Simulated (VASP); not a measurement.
# InPd (Pmm2) in VASP: further runs, part 2 of 2

VASP 6.6.1.

## Step 3: Single point, PBE (atoms displaced along a vibrational mode, the cell strained)

INCAR

```
ALGO = Fast
EDIFF = 1E-6
ENCUT = 520
GGA = PE
ISIF = 2
ISMEAR = 0
LASPH = T
LCHARG = F
LREAL = F
LWAVE = F
NBANDS = 18
NELM = 80
PREC = Accurate
SIGMA = 0.15
```

KPOINTS

```
k-points
0
Gamma
  14 14 14
```

POSCAR

```
InPd
1.0
    3.4209478219      0.0000000000      0.0000000000
    0.0000000000      3.4209478219      0.0000000000
    0.0000000000      0.0000000000      3.0738951443
In Pd
1 1
Direct
   -0.0107680832      0.0000000000      0.0000000000
    0.5116178329      0.5000000000      0.5000000000
```

Potentials or basis: VASP PAW PBE potentials, release 64 (In_d, Pd).

Launch:

```sh
$ cat potpaw_PBE.64/In_d/POTCAR potpaw_PBE.64/Pd/POTCAR > POTCAR
$ mpirun -np 1 vasp_std > vasp.out
```

OUTCAR:

```text
EDIFF = 1E-6
   ENCUT = 520
   GGA = PE
   ISIF = 2
   ISMEAR = 0
   LASPH = T
   LREAL = F
   NELM = 80
   PREC = Accurate

 ion  position               nearest neighbor table
   1  0.989  0.000  0.000-   2 2.82   2 2.82   2 2.82   2 2.82   2 2.91   2 2.91   2 2.91   2 2.91

   2  0.512  0.500  0.500-   1 2.82   1 2.82   1 2.82   1 2.82   1 2.91   1 2.91   1 2.91   1 2.91

  LATTYP: Found a simple tetragonal cell.
 ALAT       =     3.4209478219
 C/A-ratio  =     0.8985507246

  Lattice vectors:

 A1 = (   3.4209478219,   0.0000000000,   0.0000000000)
 A2 = (   0.0000000000,   3.4209478219,   0.0000000000)
 A3 = (   0.0000000000,   0.0000000000,   3.0738951443)

Analysis of symmetry for initial positions (statically):
=====================================================================
 Subroutine PRICEL returns:
 Original cell was already a primitive cell.

 Routine SETGRP: Setting up the symmetry group for a
 simple tetragonal supercell.

 Subroutine GETGRP returns: Found  4 space group operations
 (whereof  4 operations were pure point group operations)
 out of a pool of 16 trial point group operations.

The static configuration has the point symmetry C_2v.

Analysis of symmetry for dynamics (positions and initial velocities):
=====================================================================
 Subroutine PRICEL returns:
 Original cell was already a primitive cell.

 Routine SETGRP: Setting up the symmetry group for a
 simple tetragonal supercell.

 Subroutine GETGRP returns: Found  4 space group operations
 (whereof  4 operations were pure point group operations)
 out of a pool of 16 trial point group operations.

The dynamic configuration has the point symmetry C_2v.

 Subroutine INISYM returns: Found  4 space group operations
 (whereof  4 operations are pure point group operations),
 and found     1 'primitive' translations

----------------------------------------------------------------------------------------

                                     Primitive cell

  volume of cell :      35.9734

  direct lattice vectors                    reciprocal lattice vectors
     3.420947822  0.000000000  0.000000000     0.292316648  0.000000000  0.000000000
     0.000000000  3.420947822  0.000000000     0.000000000  0.292316648  0.000000000
     0.000000000  0.000000000  3.073895144     0.000000000  0.000000000  0.325320140

  length of vectors
     3.420947822  3.420947822  3.073895144     0.292316648  0.292316648  0.325320140

  position of ions in fractional coordinates (direct lattice)
     0.989231917  0.000000000  0.000000000
     0.511617833  0.500000000  0.500000000

  ion indices of the primitive-cell ions
   primitive index   ion index
                 1           1
                 2           2

----------------------------------------------------------------------------------------

 KPOINTS: k-points

Automatic generation of k-mesh.
 Grid dimensions read from file:
 generate k-points for:   14   14   14

 Generating k-lattice:

  Cartesian coordinates                     Fractional coordinates (reciprocal lattice)
     0.020879761  0.000000000  0.000000000     0.071428571  0.000000000  0.000000000
     0.000000000  0.020879761  0.000000000     0.000000000  0.071428571  0.000000000
     0.000000000  0.000000000  0.023237153     0.000000000  0.000000000  0.071428571

  Length of vectors
     0.020879761  0.020879761  0.023237153

  Shift w.r.t. Gamma in fractional coordinates (k-lattice)
     0.000000000  0.000000000  0.000000000

 Subroutine IBZKPT returns following result:
 ===========================================

 Found    512 irreducible k-points:

 Following reciprocal coordinates:
            Coordinates               Weight
  0.000000  0.000000  0.000000      1.000000
  0.071429  0.000000  0.000000      2.000000
  0.000000  0.071429  0.000000      2.000000
  0.142857  0.000000  0.000000      2.000000
  0.000000  0.142857  0.000000      2.000000
  0.214286  0.000000  0.000000      2.000000
[... 16 lines left out ...]
  0.357143  0.071429  0.000000      4.000000
 -0.071429  0.357143  0.000000      4.000000
 [... further k-points ...]
   k-points           NKPTS =    512   k-points in BZ     NKDIM =    512   number of bands    NBANDS=     18
   number of dos      NEDOS =    301   number of ions     NIONS =      2
   total plane-waves  NPLWV =  18816
   dimension x,y,z NGX =    28 NGY =   28 NGZ =   24
   dimension x,y,z NGXF=    56 NGYF=   56 NGZF=   48
   ions per type =               1   1
   NGX,Y,Z   is equivalent  to a cutoff of  13.61, 13.61, 12.98 a.u.
   NGXF,Y,Z  is equivalent  to a cutoff of  27.21, 27.21, 25.96 a.u.
 SYSTEM =  unknown system
   PREC   = accura    normal or accurate (medium, high low for compatibility)
   ISTART =      0    job   : 0-new  1-cont  2-samecut
   ICHARG =      2    charge: 1-file 2-atom 10-const
   ISPIN  =      1    spin polarized calculation?
   LNONCOLLINEAR =      F non collinear calculations
   LSORBIT =      F    spin-orbit coupling
   LASPH  =      T    aspherical Exc in radial PAW
   ENCUT  =  520.0 eV  38.22 Ry    6.18 a.u.   6.36  6.36  5.72*2*pi/ulx,y,z
   NELM   =     80;   NELMIN=  2; NELMDL= -5     # of ELM steps
   EDIFF  = 0.1E-05   stopping-criterion for ELM
   LREAL  =      F    real-space projection
   EDIFFG = 0.1E-04   stopping-criterion for IOM
   NSW    =      0    number of steps for IOM
   IBRION =     -1    ionic relax: 0-MD 1-quasi-New 2-CG
   NFREE  =      0    steps in history (QN), initial steepest desc. (CG)
   ISIF   =      2    stress and relaxation
   ISYM   =      2    0-nonsym 1-usesym 2-fastsym
   POTIM  = 0.5000    time-step for ionic-motion
   TEBEG  =    0.0;   TEEND  =   0.0 temperature during run
   PSTRESS=    0.0 pullay stress
   NELECT =      23.0000    total number of electrons
   NUPDOWN=      -1.0000    fix difference up-down
   EMIN   =  10.00;   EMAX   =-10.00  energy-range for DOS
   EFERMI =   0.00;   METHOD = LEGACY
   ISMEAR =     0;   SIGMA  =   0.15  broadening in eV -4-tet -1-fermi 0-gaus
   EFERMI_NEDOS =   21; number of points for ismear=-14 and -15
   IALGO  =     68    algorithm
   IMIX   =      4    mixing-type and parameters
     AMIX     =   0.40;   BMIX     =  1.00
     AMIX_MAG =   1.60;   BMIX_MAG =  1.00
  volume/ion in A,a.u.               =      17.99       121.38
  Fermi-wavevector in a.u.,A,eV,Ry     =   1.410339  2.665154 27.062744  1.989056
  Thomas-Fermi vector in A             =   2.532303
   LORBIT       =      0    0 simple, 1 ext, 2 COOP (PROOUT), +10 PAW based schemes
   GGA     = PE    functional components
   LHFCALC =     F    Hartree Fock is set to
   AEXX    =    0.0000 exact exchange contribution
   IVDW    =     0    specifies the selected vdW correction
   LEPSILON=     F    determine dielectric tensor
   LRPA    =     F    only Hartree local field effects (RPA)
 non-spin polarized calculation
 RMM-DIIS sequential band-by-band and
 Gauss-broadening in eV      SIGMA  =   0.15
  energy-cutoff  :      520.00
  volume of cell :       35.97
 maximum number of plane-waves:       992
 NGX is ok and might be reduce to    28

 number of electron      22.9999998 magnetization

 Free energy of the ion-electron system (eV)
  ---------------------------------------------------
  ext. energy  EPLUGINS =         0.00000000
  ---------------------------------------------------
  free energy    TOTEN  =        -8.71031890 eV

  energy without entropy =       -8.70183662  energy(sigma->0) =       -8.70607776

 E-fermi :  10.1232     XC(G=0): -12.0771

 val. band max:       10.1105122853   @ k =   0.2143   0.2143   0.4286
 cond. band min:      10.1257787228   @ k =   0.5000   0.5000   0.4286
 fundamental gap:      0.0152664375
 Fermi energy:        10.1231511094

 k-point     1 :       0.0000    0.0000    0.0000
  band No.  band energies     occupation
      1      -4.9461      2.00000
      2      -4.7586      2.00000
      3      -4.4883      2.00000
      4      -4.4136      2.00000
      5      -4.4128      2.00000
      6       0.2260      2.00000
[... 10 lines left out ...]
     17      22.1735      0.00000
     18      25.2862      0.00000

 k-point     2 :       0.0714    0.0000    0.0000
  band No.  band energies     occupation
      1      -4.9423      2.00000
      2      -4.7481      2.00000
      3      -4.4914      2.00000
      4      -4.4159      2.00000
      5      -4.4126      2.00000
      6       0.2999      2.00000
[... 10 lines left out ...]
     17      22.1361      0.00000
     18      25.1507      0.00000
[... 442 lines left out ...]
 k-point    24 :      -0.0714    0.3571    0.0000
  band No.  band energies     occupation
      1      -4.8925      2.00000
      2      -4.5639      2.00000
      3      -4.5483      2.00000
      4      -4.4642      2.00000
      5      -4.4017      2.00000
      6       2.0810      2.00000
[... 10 lines left out ...]
     17      22.1106      0.00000
     18      23.9968      0.00000

 [... further k-points ...]
[... 5 lines left out ...]
  --------------------------------------------------------------------------------------
  -------------------------------------------------------------------------------------
  Total       -0.1265043     -0.0777735      0.8548251      0.0000000      0.0000000      0.0000000
  in kB       -5.6342207     -3.4638614     38.0720196      0.0000000      0.0000000      0.0000000
  external PRESSURE =       9.6579792 kB  Pullay stress =       0.0000000 kB

 VOLUME and BASIS-vectors are now :
 -----------------------------------------------------------------------------
  energy-cutoff  :      520.00
  volume of cell :       35.97
      direct lattice vectors                 reciprocal lattice vectors
     3.420947822  0.000000000  0.000000000     0.292316648  0.000000000  0.000000000
     0.000000000  3.420947822  0.000000000     0.000000000  0.292316648  0.000000000
     0.000000000  0.000000000  3.073895144     0.000000000  0.000000000  0.325320140

 POSITION                                       TOTAL-FORCE (eV/Angst)
 -----------------------------------------------------------------------------------
      3.38411      0.00000      0.00000         0.290138      0.000000      0.000000
      1.75022      1.71047      1.53695        -0.290138      0.000000      0.000000
 -----------------------------------------------------------------------------------
    total drift:                               -0.000938      0.000000      0.000001

  FREE ENERGIE OF THE ION-ELECTRON SYSTEM (eV)
  ---------------------------------------------------
  free  energy   TOTEN  =        -8.7103188990 eV

  energy  without entropy=       -8.7018366152  energy(sigma->0) =       -8.70607776
```

stdout:

```text
POSCAR found type information on POSCAR InPd
 POSCAR found :  2 types and       2 ions
 scaLAPACK will be used
 LDA part: xc-table for (Slater+PW92), standard interpolation
 POSCAR, INCAR and KPOINTS ok, starting setup
 FFT: planning ... GRIDC
 FFT: planning ... GRID_SOFT
 FFT: planning ... GRID
 WAVECAR not read
 entering main loop
WARNING in EDDRMM: call to ZHEGV failed, returncode =   6  3     16
WARNING in EDDRMM: call to ZHEGV failed, returncode =   8  4     17
```

Run time: 2.2 min. Hardware: 1 thread of Intel Xeon 6975P-C (Granite Rapids), shared host; peak memory 0.43 GiB.

What came out:

| Property | Result |
| --- | --- |
| Free energy | -8.7103 eV |
| Pressure | 1.0 GPa |
| Largest force | 0.290 eV/Å |
| Band gap on the k mesh | zero (an odd number of electrons rules out a gap without spin polarisation) |

Forces on the atoms (eV/Å):
```
In   0.290  0.000  0.000
Pd  -0.290  0.000  0.000
```

Levels at points of the mesh, in eV from the Fermi level:
```tsv
k point	band 10	band 11	band 12	band 13	band 14	band 15
(0.00, 0.00, 0.00)	-2.12	-2.12	3.19	3.22	6.24	8.09
(0.50, 0.00, 0.00)	-2.75	-2.18	-1.47	8.18	8.92	9.39
(0.00, 0.50, 0.00)	-2.75	-2.17	-1.48	8.02	9.12	9.30
(0.50, 0.50, 0.00)	-2.40	-2.39	-1.91	0.86	1.66	10.86
(0.00, 0.00, 0.50)	-3.39	-2.47	-0.44	8.92	9.15	9.63
(0.50, 0.00, 0.50)	-2.34	-1.77	-1.61	1.46	2.84	8.65
(0.00, 0.50, 0.50)	-2.32	-1.75	-1.61	1.46	2.84	8.66
(0.50, 0.50, 0.50)	-1.49	-0.11	3.30	3.67	3.80	3.91
```

Caveat: the cell differs from its parent crystal (atoms displaced along a vibrational mode, the cell strained); spin-orbit coupling is left out, which moves the levels of the heavy elements.
